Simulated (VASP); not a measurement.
# WSeS in VASP: single point with HSE06

Aim: the single point of WSeS with HSE06.

All numbers are computed with VASP 6.6.1; they aren't measurements. Logs are shortened: lines on timing, memory, paths and dates and some standing lists are left out, and cuts for length are marked.

### 1 The cell of the first run

The cell holds a slab with vacuum, 3 atoms: a = 3.263 Å, b = 3.263 Å, c = 30.533 Å, α = 90.00°, β = 90.00°, γ = 120.00°.

### 2 Single point, HSE06

Contents of POSCAR:

```
WSeS
1.0
    3.2628301344      0.0000000000      0.0000000000
   -1.6314150672      2.8256937846      0.0000000000
    0.0000000000      0.0000000000     30.5333788144
W S Se
1 1 1
Direct
    0.0000000000      0.0000000000      0.2971836954
    0.3333333333      0.6666666667      0.3465573449
    0.6666666667      0.3333333333      0.2405371184
```

Contents of INCAR.step1:

```
PREC = Accurate
ENCUT = 400
EDIFF = 1E-5
ISMEAR = -1
SIGMA = 0.02
LREAL = False
LASPH = True
NELM = 120
ALGO = Normal
ISIF = 2
LWAVE = True
LCHARG = False
LDIPOL = True
IDIPOL = 3
DIPOL = 0.5 0.5 0.295
NBANDS = 20
GGA = PE
GGA_COMPAT = False
NELMDL = -8
```

Contents of INCAR.step2:

```
PREC = Accurate
ENCUT = 400
EDIFF = 1E-6
ISMEAR = -1
SIGMA = 0.02
LREAL = False
LASPH = True
NELM = 120
ALGO = Normal
ISIF = 2
LWAVE = False
LCHARG = False
LDIPOL = True
IDIPOL = 3
DIPOL = 0.5 0.5 0.295
GGA = PE
LHFCALC = True
HFSCREEN = 0.2079
PRECFOCK = Normal
NBANDS = 20
ISTART = 1
GGA_COMPAT = False
```

Contents of KPOINTS:

```
Automatic mesh
0
Gamma
  6 6 1
```

Potentials or basis: VASP PAW PBE potentials, release 64 (W_sv, S, Se).

Run with:

```
cat potpaw_PBE.64/W_sv/POTCAR potpaw_PBE.64/S/POTCAR potpaw_PBE.64/Se/POTCAR > POTCAR
cp INCAR.step1 INCAR
mpirun -np 1 vasp_std > vasp.out
cp INCAR.step2 INCAR
mpirun -np 1 vasp_std > vasp.out
```

OUTCAR:

```text
PREC = Accurate
   ENCUT = 400
   EDIFF = 1E-6
   ISMEAR = -1
   LREAL = False
   LASPH = True
   NELM = 120
   ISIF = 2
   GGA = PE
   LHFCALC = True
   HFSCREEN = 0.2079
   PRECFOCK = Normal
   ISTART = 1

 ion  position               nearest neighbor table
   1  0.000  0.000  0.297-   2 2.41   2 2.41   2 2.41   3 2.56   3 2.56   3 2.56
   2  0.333  0.667  0.347-   1 2.41   1 2.41   1 2.41
   3  0.667  0.333  0.241-   1 2.56   1 2.56   1 2.56

  LATTYP: Found a hexagonal cell.
 ALAT       =     3.2628301344
 C/A-ratio  =     9.3579431220

  Lattice vectors:

 A1 = (   3.2628301344,   0.0000000000,   0.0000000000)
 A2 = (  -1.6314150672,   2.8256937846,   0.0000000000)
 A3 = (   0.0000000000,   0.0000000000,  30.5333788144)

Analysis of symmetry for initial positions (statically):
=====================================================================
 Subroutine PRICEL returns:
 Original cell was already a primitive cell.

 Routine SETGRP: Setting up the symmetry group for a
 hexagonal supercell.

 Subroutine GETGRP returns: Found  6 space group operations
 (whereof  6 operations were pure point group operations)
 out of a pool of 24 trial point group operations.

The static configuration has the point symmetry C_3v.

Analysis of symmetry for dynamics (positions and initial velocities):
=====================================================================
 Subroutine PRICEL returns:
 Original cell was already a primitive cell.

 Routine SETGRP: Setting up the symmetry group for a
 hexagonal supercell.

 Subroutine GETGRP returns: Found  6 space group operations
 (whereof  6 operations were pure point group operations)
 out of a pool of 24 trial point group operations.

The dynamic configuration has the point symmetry C_3v.

 Subroutine INISYM returns: Found  6 space group operations
 (whereof  6 operations are pure point group operations),
 and found     1 'primitive' translations

----------------------------------------------------------------------------------------

                                     Primitive cell

  volume of cell :     281.5104

  direct lattice vectors                    reciprocal lattice vectors
     3.262830134  0.000000000  0.000000000     0.306482397  0.176947694  0.000000000
    -1.631415067  2.825693785  0.000000000     0.000000000  0.353895389  0.000000000
     0.000000000  0.000000000 30.533378814     0.000000000  0.000000000  0.032751043

  length of vectors
     3.262830134  3.262830134 30.533378814     0.353895389  0.353895389  0.032751043

  position of ions in fractional coordinates (direct lattice)
     0.000000000  0.000000000  0.297183695
     0.333333333  0.666666667  0.346557345
     0.666666667  0.333333333  0.240537118

  ion indices of the primitive-cell ions
   primitive index   ion index
                 1           1
                 2           2
                 3           3

----------------------------------------------------------------------------------------

 KPOINTS: Automatic mesh

Automatic generation of k-mesh.
 Grid dimensions read from file:
 generate k-points for:    6    6    1

 Generating k-lattice:

  Cartesian coordinates                     Fractional coordinates (reciprocal lattice)
     0.051080399  0.029491282  0.000000000     0.166666667 -0.000000000  0.000000000
     0.000000000  0.058982565  0.000000000     0.000000000  0.166666667  0.000000000
     0.000000000  0.000000000  0.032751043     0.000000000  0.000000000  1.000000000

  Length of vectors
     0.058982565  0.058982565  0.032751043

  Shift w.r.t. Gamma in fractional coordinates (k-lattice)
     0.000000000  0.000000000  0.000000000

 Subroutine IBZKPT returns following result:
 ===========================================

 Found      7 irreducible k-points:

 Following reciprocal coordinates:
            Coordinates               Weight
  0.000000  0.000000  0.000000      1.000000
  0.166667  0.000000  0.000000      6.000000
  0.333333  0.000000  0.000000      6.000000
  0.500000  0.000000  0.000000      3.000000
  0.166667  0.166667  0.000000      6.000000
  0.333333  0.166667  0.000000     12.000000
  0.333333  0.333333  0.000000      2.000000
   k-points           NKPTS =      7   k-points in BZ     NKDIM =     36   number of bands    NBANDS=     20
   number of dos      NEDOS =    301   number of ions     NIONS =      3
   total plane-waves  NPLWV = 115200
   dimension x,y,z NGX =    24 NGY =   24 NGZ =  200
   dimension x,y,z NGXF=    48 NGYF=   48 NGZF=  400
   ions per type =               1   1   1
   NGX,Y,Z   is equivalent  to a cutoff of  12.23, 12.23, 10.89 a.u.
   NGXF,Y,Z  is equivalent  to a cutoff of  24.46, 24.46, 21.78 a.u.
 SYSTEM =  unknown system
   PREC   = accura    normal or accurate (medium, high low for compatibility)
   ISTART =      1    job   : 0-new  1-cont  2-samecut
   ICHARG =      0    charge: 1-file 2-atom 10-const
   ISPIN  =      1    spin polarized calculation?
   LNONCOLLINEAR =      F non collinear calculations
   LSORBIT =      F    spin-orbit coupling
   LASPH  =      T    aspherical Exc in radial PAW
   ENCUT  =  400.0 eV  29.40 Ry    5.42 a.u.   5.32  5.32 49.79*2*pi/ulx,y,z
   NELM   =    120;   NELMIN=  2; NELMDL=  0     # of ELM steps
   EDIFF  = 0.1E-05   stopping-criterion for ELM
   LREAL  =      F    real-space projection
   EDIFFG = 0.1E-04   stopping-criterion for IOM
   NSW    =      0    number of steps for IOM
   IBRION =     -1    ionic relax: 0-MD 1-quasi-New 2-CG
   NFREE  =      0    steps in history (QN), initial steepest desc. (CG)
   ISIF   =      2    stress and relaxation
   ISYM   =      3    0-nonsym 1-usesym 2-fastsym
   POTIM  = 0.5000    time-step for ionic-motion
   TEBEG  =    0.0;   TEEND  =   0.0 temperature during run
   PSTRESS=    0.0 pullay stress
   NELECT =      26.0000    total number of electrons
   NUPDOWN=      -1.0000    fix difference up-down
   EMIN   =  10.00;   EMAX   =-10.00  energy-range for DOS
   EFERMI =   0.00;   METHOD = LEGACY
   ISMEAR =    -1;   SIGMA  =   0.02  broadening in eV -4-tet -1-fermi 0-gaus
   EFERMI_NEDOS =   21; number of points for ismear=-14 and -15
   IALGO  =     38    algorithm
   IMIX   =      1    mixing-type and parameters
     AMIX     =   0.40;   BMIX     =  1.00
     AMIX_MAG =   1.60;   BMIX_MAG =  1.00
  volume/ion in A,a.u.               =      93.84       633.24
  Fermi-wavevector in a.u.,A,eV,Ry     =   0.740005  1.398406  7.450645  0.547607
  Thomas-Fermi vector in A             =   1.834303
   LORBIT       =      0    0 simple, 1 ext, 2 COOP (PROOUT), +10 PAW based schemes
   GGA     = PE    functional components
   LHFCALC =     T    Hartree Fock is set to
   PRECFOCK=normal    Normal, Fast or Accurate (Low or Medium for compatibility)
   ENCUT4O =  -1.0   cutoff for four orbital integrals eV
   NKREDX  =     1    reduce k-point grid by
   NKREDY  =     1    reduce k-point grid by
   NKREDZ  =     1    reduce k-point grid by
   AEXX    =    0.2500 exact exchange contribution
   HFSCREEN=    0.2079 screening length (either q_TF or 0.3 A-1)
   HFSCREENC=   0.2079 screening length for correlation (either q_TF or 0.3 A-1)
   ENCUTFOCK=  -1.0 apply spherical cutoff to Coloumb kernel
   IVDW    =     0    specifies the selected vdW correction
   LEPSILON=     F    determine dielectric tensor
   LRPA    =     F    only Hartree local field effects (RPA)
 non-spin polarized calculation
  energy-cutoff  :      400.00
  volume of cell :      281.51
 maximum number of plane-waves:      5163
 NGX is ok and might be reduce to    24
  NGX = 16; NGY = 16; NGZ =150

 number of electron      26.0000000 magnetization

 dipolmoment           0.000000      0.000000      0.028387 electrons x Angstroem

 Free energy of the ion-electron system (eV)
  ---------------------------------------------------
  ext. energy  EPLUGINS =         0.00000000
  ---------------------------------------------------
  free energy    TOTEN  =       -25.92652363 eV

  energy without entropy =      -25.92652329  energy(sigma->0) =      -25.92652346

 E-fermi :  -2.3561     XC(G=0):  -2.1168

 val. band max:       -2.5978659435   @ k =   0.0000   0.0000   0.0000
 cond. band min:      -2.0923475842   @ k =   0.1667   0.1667   0.0000
 fundamental gap:      0.5055183593
 Fermi energy:        -2.3560941708

 k-point     1 :       0.0000    0.0000    0.0000
  band No.  band energies     occupation
      1     -81.5694      2.00000
      2     -44.2329      2.00000
      3     -44.2329      2.00000
      4     -44.2256      2.00000
      5     -19.6468      2.00000
      6     -18.1498      2.00000
[... 12 lines left out ...]
     19       2.3579      0.00000
     20       2.4048      0.00000

 k-point     2 :       0.1667    0.0000    0.0000
  band No.  band energies     occupation
      1     -81.5653      2.00000
      2     -44.3171      2.00000
      3     -44.2530      2.00000
      4     -44.2107      2.00000
      5     -19.1668      2.00000
      6     -17.9933      2.00000
[... 12 lines left out ...]
     19       2.9080      0.00000
     20       3.0068      0.00000

 k-point     3 :       0.3333    0.0000    0.0000
  band No.  band energies     occupation
      1     -81.5572      2.00000
      2     -44.4808      2.00000
      3     -44.2931      2.00000
      4     -44.1805      2.00000
      5     -18.0793      2.00000
      6     -17.5608      2.00000
[... 12 lines left out ...]
     19       3.8743      0.00000
     20       4.2668      0.00000

 k-point     4 :       0.5000    0.0000    0.0000
  band No.  band energies     occupation
      1     -81.5532      2.00000
      2     -44.5607      2.00000
      3     -44.3132      2.00000
      4     -44.1651      2.00000
      5     -17.6957      2.00000
      6     -16.9357      2.00000
[... 12 lines left out ...]
     19       3.7562      0.00000
     20       4.8066      0.00000

 k-point     5 :       0.1667    0.1667    0.0000
  band No.  band energies     occupation
      1     -81.5593      2.00000
      2     -44.4250      2.00000
      3     -44.2987      2.00000
      4     -44.1881      2.00000
      5     -18.3375      2.00000
      6     -17.7320      2.00000
[... 12 lines left out ...]
     19       3.9485      0.00000
     20       4.0382      0.00000

 k-point     6 :       0.3333    0.1667    0.0000
  band No.  band energies     occupation
      1     -81.5532      2.00000
      2     -44.5195      2.00000
      3     -44.3554      2.00000
      4     -44.1653      2.00000
      5     -17.5359      2.00000
      6     -17.1579      2.00000
[... 12 lines left out ...]
     19       4.5053      0.00000
     20       5.2640      0.00000

 k-point     7 :       0.3333    0.3333    0.0000
  band No.  band energies     occupation
      1     -81.5512      2.00000
      2     -44.4637      2.00000
      3     -44.4622      2.00000
      4     -44.1578      2.00000
      5     -17.1675      2.00000
      6     -17.0176      2.00000
[... 12 lines left out ...]
     19       5.9822      0.00000
     20       6.2728      0.00000

------------------------ aborting loop because EDIFF is reached ----------------------------------------

 vacuum level on the upper side and lower side of the slab       (xc-potential included)         0.273        -0.273

  FORCE on cell =-STRESS in cart. coord.  units (eV):
  Direction    XX          YY          ZZ          XY          YZ          ZX
  --------------------------------------------------------------------------------------
  -------------------------------------------------------------------------------------
  Total       -0.9591405     -0.9591405     -0.9419958      0.0000000     -0.0000000     -0.0000000
  in kB       -5.4588149     -5.4588149     -5.3612382      0.0000000     -0.0000000     -0.0000000
  external PRESSURE =      -5.4262893 kB  Pullay stress =       0.0000000 kB

 VOLUME and BASIS-vectors are now :
 -----------------------------------------------------------------------------
  energy-cutoff  :      400.00
  volume of cell :      281.51
      direct lattice vectors                 reciprocal lattice vectors
     3.262830134  0.000000000  0.000000000     0.306482397  0.176947694  0.000000000
    -1.631415067  2.825693785  0.000000000     0.000000000  0.353895389  0.000000000
     0.000000000  0.000000000 30.533378814     0.000000000  0.000000000  0.032751043

 POSITION                                       TOTAL-FORCE (eV/Angst)
 -----------------------------------------------------------------------------------
      0.00000      0.00000      9.07402        -0.000000     -0.000000     -0.242579
     -0.00000      1.88380     10.58157         0.000000      0.000000     -0.150742
      1.63142      0.94190      7.34441         0.000000      0.000000      0.393321
 -----------------------------------------------------------------------------------
    total drift:                               -0.000001      0.000000      0.000730

  FREE ENERGIE OF THE ION-ELECTRON SYSTEM (eV)
  ---------------------------------------------------
  free  energy   TOTEN  =       -25.9265236280 eV

  energy  without entropy=      -25.9265232872  energy(sigma->0) =      -25.92652346

 vacuum level on the upper side and lower side of the slab         2.667         2.110
```

Wall time 34 min (1 thread of Intel Xeon 8259CL, shared host); peak memory 0.47 GiB.

What came out:

| Item | Value |
| --- | --- |
| Free energy | -25.9265 eV |
| Largest force | 0.393 eV/Å |
| Band gap on the k mesh | zero (bands 13 and 14 overlap by 0.96 eV) |

Forces in eV/Å, atoms in the order of the input:
```
W    0.000  0.000 -0.243
S    0.000  0.000 -0.151
Se   0.000  0.000  0.393
```

Caveat: the k points lie up to 0.37 Å⁻¹ apart, too coarse for converged energies and pressures of a metal; the PAW data sets were made with another functional, which shifts forces and pressure a little; spin-orbit coupling is left out, which moves the levels of the heavy elements.
